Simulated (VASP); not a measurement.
# Zn (P6_3/mmc) in VASP: relaxation of cell and atoms with PBEsol

Aim: the relaxation of cell and atoms of Zn with PBEsol.

Everything below comes from runs of VASP 6.6.1. Logs are shortened: lines on timing, memory, paths and dates and some standing lists are left out, and cuts for length are marked.

### 1 The cell of the first run

Symmetry: P6_3/mmc, No. 194, hexagonal system. Conventional cell: a = 2.633 Å, b = 2.633 Å, c = 5.018 Å, α = 90.00°, β = 90.00°, γ = 120.00°. Within 3.5 Å of Zn (site symmetry -6m2) lie 12 Zn at 2.63 to 2.93 Å.

### 2 Relaxation of cell and atoms, PBEsol

Contents of INCAR:

```
PREC = Accurate
ENCUT = 500
EDIFF = 1E-7
ISMEAR = 0
SIGMA = 0.1
LREAL = F
LASPH = T
NELM = 120
ALGO = Normal
ISIF = 3
LWAVE = F
LCHARG = F
GGA = PS
IBRION = 2
NSW = 80
EDIFFG = -0.01
GGA_COMPAT = F
NELMIN = 4
```

Contents of KPOINTS:

```
regular mesh
0
Gamma
  18 18 8
```

Contents of POSCAR:

```
Zn
1.0
    2.6333816175      0.0000000000      0.0000000000
   -1.3166908087      2.2805753786      0.0000000000
    0.0000000000      0.0000000000      5.0180115837
Zn
2
Direct
    0.3333333333      0.6666666667      0.2500000000
    0.6666666667      0.3333333333      0.7500000000
```

Potentials or basis: VASP PAW PBE potentials, release 64 (Zn).

The run is started by

```
> cat potpaw_PBE.64/Zn/POTCAR > POTCAR
> mpirun -np 1 vasp_std > vasp.out
```

OUTCAR:

```text
PREC = Accurate
   ENCUT = 500
   EDIFF = 1E-7
   ISMEAR = 0
   LREAL = F
   LASPH = T
   NELM = 120
   ISIF = 3
   GGA = PS
   IBRION = 2
   NSW = 80
   EDIFFG = -0.01
   NELMIN = 4

 ion  position               nearest neighbor table
   1  0.333  0.667  0.250-   2 2.93   2 2.93   2 2.93   2 2.93   2 2.93   2 2.93
   2  0.667  0.333  0.750-   1 2.93   1 2.93   1 2.93   1 2.93   1 2.93   1 2.93

  LATTYP: Found a hexagonal cell.
 ALAT       =     2.6333816175
 C/A-ratio  =     1.9055390796

  Lattice vectors:

 A1 = (   2.6333816175,   0.0000000000,   0.0000000000)
 A2 = (  -1.3166908087,   2.2805753786,   0.0000000000)
 A3 = (   0.0000000000,   0.0000000000,   5.0180115837)

Analysis of symmetry for initial positions (statically):
=====================================================================
 Subroutine PRICEL returns:
 Original cell was already a primitive cell.

 Routine SETGRP: Setting up the symmetry group for a
 hexagonal supercell.

 Subroutine GETGRP returns: Found 24 space group operations
 (whereof 12 operations were pure point group operations)
 out of a pool of 24 trial point group operations.

The static configuration has the point symmetry D_3d.
 The point group associated with its full space group is D_6h.

Analysis of symmetry for dynamics (positions and initial velocities):
=====================================================================
 Subroutine PRICEL returns:
 Original cell was already a primitive cell.

 Routine SETGRP: Setting up the symmetry group for a
 hexagonal supercell.

 Subroutine GETGRP returns: Found 24 space group operations
 (whereof 12 operations were pure point group operations)
 out of a pool of 24 trial point group operations.

The dynamic configuration has the point symmetry D_3d.
 The point group associated with its full space group is D_6h.

 Subroutine INISYM returns: Found 24 space group operations
 (whereof 12 operations are pure point group operations),
 and found     1 'primitive' translations

----------------------------------------------------------------------------------------

                                     Primitive cell

  volume of cell :      30.1363

  direct lattice vectors                    reciprocal lattice vectors
     2.633381617  0.000000000  0.000000000     0.379739873  0.219242918  0.000000000
    -1.316690809  2.280575379  0.000000000     0.000000000  0.438485835  0.000000000
     0.000000000  0.000000000  5.018011584     0.000000000  0.000000000  0.199282123

  length of vectors
     2.633381617  2.633381617  5.018011584     0.438485835  0.438485835  0.199282123

  position of ions in fractional coordinates (direct lattice)
     0.333333333  0.666666667  0.250000000
     0.666666667  0.333333333  0.750000000

  ion indices of the primitive-cell ions
   primitive index   ion index
                 1           1
                 2           2

----------------------------------------------------------------------------------------

 KPOINTS: regular mesh

Automatic generation of k-mesh.
 Grid dimensions read from file:
 generate k-points for:   18   18    8

 Generating k-lattice:

  Cartesian coordinates                     Fractional coordinates (reciprocal lattice)
     0.021096660  0.012180162  0.000000000     0.055555556 -0.000000000  0.000000000
     0.000000000  0.024360324  0.000000000     0.000000000  0.055555556  0.000000000
     0.000000000  0.000000000  0.024910265     0.000000000  0.000000000  0.125000000

  Length of vectors
     0.024360324  0.024360324  0.024910265

  Shift w.r.t. Gamma in fractional coordinates (k-lattice)
     0.000000000  0.000000000  0.000000000

 Subroutine IBZKPT returns following result:
 ===========================================

 Found    185 irreducible k-points:

 Following reciprocal coordinates:
            Coordinates               Weight
  0.000000  0.000000  0.000000      1.000000
  0.055556  0.000000  0.000000      6.000000
  0.111111  0.000000  0.000000      6.000000
  0.166667 -0.000000  0.000000      6.000000
  0.222222 -0.000000  0.000000      6.000000
  0.277778  0.000000  0.000000      6.000000
[... 16 lines left out ...]
  0.333333  0.111111  0.000000     12.000000
  0.388889  0.111111  0.000000     12.000000
 [... further k-points ...]
   k-points           NKPTS =    185   k-points in BZ     NKDIM =    185   number of bands    NBANDS=     16
   number of dos      NEDOS =    301   number of ions     NIONS =      2
   total plane-waves  NPLWV =  16000
   dimension x,y,z NGX =    20 NGY =   20 NGZ =   40
   dimension x,y,z NGXF=    40 NGYF=   40 NGZF=   80
   ions per type =               2
   NGX,Y,Z   is equivalent  to a cutoff of  12.63, 12.63, 13.25 a.u.
   NGXF,Y,Z  is equivalent  to a cutoff of  25.25, 25.25, 26.50 a.u.
 SYSTEM =  unknown system
   PREC   = accura    normal or accurate (medium, high low for compatibility)
   ISTART =      0    job   : 0-new  1-cont  2-samecut
   ICHARG =      2    charge: 1-file 2-atom 10-const
   ISPIN  =      1    spin polarized calculation?
   LNONCOLLINEAR =      F non collinear calculations
   LSORBIT =      F    spin-orbit coupling
   LASPH  =      T    aspherical Exc in radial PAW
   ENCUT  =  500.0 eV  36.75 Ry    6.06 a.u.   4.80  4.80  9.15*2*pi/ulx,y,z
   NELM   =    120;   NELMIN=  4; NELMDL= -5     # of ELM steps
   EDIFF  = 0.1E-06   stopping-criterion for ELM
   LREAL  =      F    real-space projection
   EDIFFG = -.1E-01   stopping-criterion for IOM
   NSW    =     80    number of steps for IOM
   IBRION =      2    ionic relax: 0-MD 1-quasi-New 2-CG
   NFREE  =      1    steps in history (QN), initial steepest desc. (CG)
   ISIF   =      3    stress and relaxation
   ISYM   =      2    0-nonsym 1-usesym 2-fastsym
   POTIM  = 0.5000    time-step for ionic-motion
   TEBEG  =    0.0;   TEEND  =   0.0 temperature during run
   PSTRESS=    0.0 pullay stress
   NELECT =      24.0000    total number of electrons
   NUPDOWN=      -1.0000    fix difference up-down
   EMIN   =  10.00;   EMAX   =-10.00  energy-range for DOS
   EFERMI =   0.00;   METHOD = LEGACY
   ISMEAR =     0;   SIGMA  =   0.10  broadening in eV -4-tet -1-fermi 0-gaus
   EFERMI_NEDOS =   21; number of points for ismear=-14 and -15
   IALGO  =     38    algorithm
   IMIX   =      4    mixing-type and parameters
     AMIX     =   0.40;   BMIX     =  1.00
     AMIX_MAG =   1.60;   BMIX_MAG =  1.00
  volume/ion in A,a.u.               =      15.07       101.68
  Fermi-wavevector in a.u.,A,eV,Ry     =   1.517453  2.867571 31.329645  2.302664
  Thomas-Fermi vector in A             =   2.626706
   LORBIT       =      0    0 simple, 1 ext, 2 COOP (PROOUT), +10 PAW based schemes
   GGA     = PS    functional components
   LHFCALC =     F    Hartree Fock is set to
   AEXX    =    0.0000 exact exchange contribution
   IVDW    =     0    specifies the selected vdW correction
   LEPSILON=     F    determine dielectric tensor
   LRPA    =     F    only Hartree local field effects (RPA)
 conjugate gradient relaxation of ions
 non-spin polarized calculation
 Gauss-broadening in eV      SIGMA  =   0.10
  energy-cutoff  :      500.00
  volume of cell :       30.14
 maximum number of plane-waves:       787
 NGX is ok and might be reduce to    20
   NGX =  9   NGY =  9   NGZ = 19

--------------------------------------- Ionic step        1  -------------------------------------------

 number of electron      24.0000030 magnetization

 Free energy of the ion-electron system (eV)
  ---------------------------------------------------
  ext. energy  EPLUGINS =         0.00000000
  ---------------------------------------------------
  free energy    TOTEN  =        -3.15399120 eV

  energy without entropy =       -3.15208943  energy(sigma->0) =       -3.15304031

------------------------ aborting loop because EDIFF is reached ----------------------------------------

  FORCE on cell =-STRESS in cart. coord.  units (eV):
  Direction    XX          YY          ZZ          XY          YZ          ZX
  --------------------------------------------------------------------------------------
  -------------------------------------------------------------------------------------
  Total       -0.8295089     -0.8295089     -0.5445207     -0.0000000      0.0000000      0.0000000
  in kB      -44.1003218    -44.1003218    -28.9490990     -0.0000000      0.0000000      0.0000000
  external PRESSURE =     -39.0499142 kB  Pullay stress =       0.0000000 kB

 VOLUME and BASIS-vectors are now :
 -----------------------------------------------------------------------------
  energy-cutoff  :      500.00
  volume of cell :       30.14
      direct lattice vectors                 reciprocal lattice vectors
     2.633381617  0.000000000  0.000000000     0.379739873  0.219242918  0.000000000
    -1.316690809  2.280575379  0.000000000     0.000000000  0.438485835  0.000000000
     0.000000000  0.000000000  5.018011584     0.000000000  0.000000000  0.199282123
[... 109 lines left out ...]
 POSITION                                       TOTAL-FORCE (eV/Angst)
 -----------------------------------------------------------------------------------
     -0.00000      1.49592      1.23712        -0.000000      0.000000      0.000000
      1.29551      0.74796      3.71137         0.000000     -0.000000      0.000000
 -----------------------------------------------------------------------------------
    total drift:                               -0.000000      0.000000      0.000000

  FREE ENERGIE OF THE ION-ELECTRON SYSTEM (eV)
  ---------------------------------------------------
  free  energy   TOTEN  =        -3.1717931113 eV

  energy  without entropy=       -3.1698837551  energy(sigma->0) =       -3.17083843

--------------------------------------- Ionic step        5  -------------------------------------------

 number of electron      24.0000007 magnetization

 Free energy of the ion-electron system (eV)
  ---------------------------------------------------
  ext. energy  EPLUGINS =         0.00000000
  ---------------------------------------------------
  free energy    TOTEN  =        -3.17221997 eV

  energy without entropy =       -3.16997724  energy(sigma->0) =       -3.17109860

 E-fermi :   3.4929     XC(G=0): -12.0155

 val. band max:        3.4658455418   @ k =   0.2222   0.0556   0.1250
 cond. band min:       3.5210514015   @ k =   0.0556   0.0000   0.2500
 fundamental gap:      0.0552058597
 Fermi energy:         3.4929066682

 k-point     1 :       0.0000    0.0000    0.0000
  band No.  band energies     occupation
      1      -7.5360      2.00000
      2      -5.5481      2.00000
      3      -4.7328      2.00000
      4      -4.4531      2.00000
      5      -4.4531      2.00000
      6      -4.4010      2.00000
[... 8 lines left out ...]
     15      20.7399      0.00000
     16      21.9685      0.00000
[... 419 lines left out ...]
 k-point    24 :       0.3889    0.1111    0.0000
  band No.  band energies     occupation
      1      -5.1752      2.00000
      2      -5.0786      2.00000
      3      -4.9601      2.00000
      4      -4.4653      2.00000
      5      -4.2945      2.00000
      6      -4.2905      2.00000
[... 8 lines left out ...]
     15       9.0930      0.00000
     16      10.3894      0.00000

 [... further k-points ...]
[... 5 lines left out ...]
  --------------------------------------------------------------------------------------
  -------------------------------------------------------------------------------------
  Total        0.0083203      0.0083203     -0.0028085      0.0000000     -0.0000000      0.0000000
  in kB        0.4653350      0.4653350     -0.1570733      0.0000000     -0.0000000      0.0000000
  external PRESSURE =       0.2578656 kB  Pullay stress =       0.0000000 kB

 VOLUME and BASIS-vectors are now :
 -----------------------------------------------------------------------------
  energy-cutoff  :      500.00
  volume of cell :       28.65
      direct lattice vectors                 reciprocal lattice vectors
     2.596303961 -0.000000000 -0.000000000     0.385162914  0.222373912 -0.000000000
    -1.298151980  2.248465186 -0.000000000     0.000000000  0.444747825 -0.000000000
     0.000000000  0.000000000  4.907299367     0.000000000  0.000000000  0.203778071

 POSITION                                       TOTAL-FORCE (eV/Angst)
 -----------------------------------------------------------------------------------
     -0.00000      1.49898      1.22682         0.000000      0.000000     -0.000000
      1.29815      0.74949      3.68047        -0.000000     -0.000000      0.000000
 -----------------------------------------------------------------------------------
    total drift:                               -0.000000      0.000000      0.000000

  FREE ENERGIE OF THE ION-ELECTRON SYSTEM (eV)
  ---------------------------------------------------
  free  energy   TOTEN  =        -3.1722199683 eV

  energy  without entropy=       -3.1699772369  energy(sigma->0) =       -3.17109860

 reached required accuracy - stopping structural energy minimisation
```

Run time: 1.8 min. Hardware: 1 thread of Intel Xeon 6975P-C (Granite Rapids), shared host; peak memory 0.2 GiB.

What came out:

```
Free energy                           : -3.1722 eV
Relaxed volume                        : 14.32 Å³/atom
Relaxed cell                          : a = 2.596 Å, b = 2.596 Å, c = 4.907 Å, α = 90.00°, β = 90.00°, γ = 120.00°
Space group after relaxing (to 0.1 Å) : P6_3/mmc (No. 194)
Energy gained by relaxing             : 9.1 meV/atom
Ionic steps                           : 5
Pressure after relaxing               : 0.0 GPa
Band gap on the k mesh                : zero (bands 12 and 13 overlap by 4.93 eV)
```

The path:
| step | energy change (eV) | largest force (eV/Å) | pressure (GPa) | volume (Å³) |
| --- | --- | --- | --- | --- |
| 1 | 0.0000 | 0.0000 | -3.90 | 30.14 |
| 2 | -0.0168 | 0.0000 | 0.79 | 28.56 |
| 3 | -0.0175 | 0.0000 | -0.07 | 28.81 |
| 4 | -0.0178 | 0.0000 | -0.04 | 28.77 |
| 5 | -0.0182 | 0.0000 | 0.03 | 28.65 |

Final structure:
```yaml
crystal:
  lattice:
    - [2.59630, 0.00000, 0.00000]
    - [-1.29815, 2.24847, 0.00000]
    - [0.00000, 0.00000, 4.90730]
  atoms:
    - { symbol: Zn, position: [0.33333, 0.66667, 0.25000] }
    - { symbol: Zn, position: [0.66667, 0.33333, 0.75000] }
```

Levels at points of the mesh, in eV from the Fermi level:
```csv
k point,band 8,band 9,band 10,band 11,band 12,band 13,band 14,band 15,band 16
"(0.00, 0.00, 0.00)",-7.49,-7.49,-7.28,-7.28,-4.16,-3.32,13.41,17.25,18.48
"(0.50, 0.00, 0.00)",-7.30,-7.07,-7.05,-3.10,-2.24,2.53,3.48,4.24,5.70
"(0.00, 0.00, 0.50)",-7.94,-7.37,-7.37,-7.37,-7.37,4.30,4.30,19.80,19.80
"(0.50, 0.00, 0.50)",-7.32,-7.06,-7.06,-2.16,-2.16,0.20,0.20,10.16,10.16
```

Caveat: the PAW data sets were made with another functional, which shifts forces and pressure a little.

The gap in the log of VASP goes by the Fermi energy; the results here count the filled bands.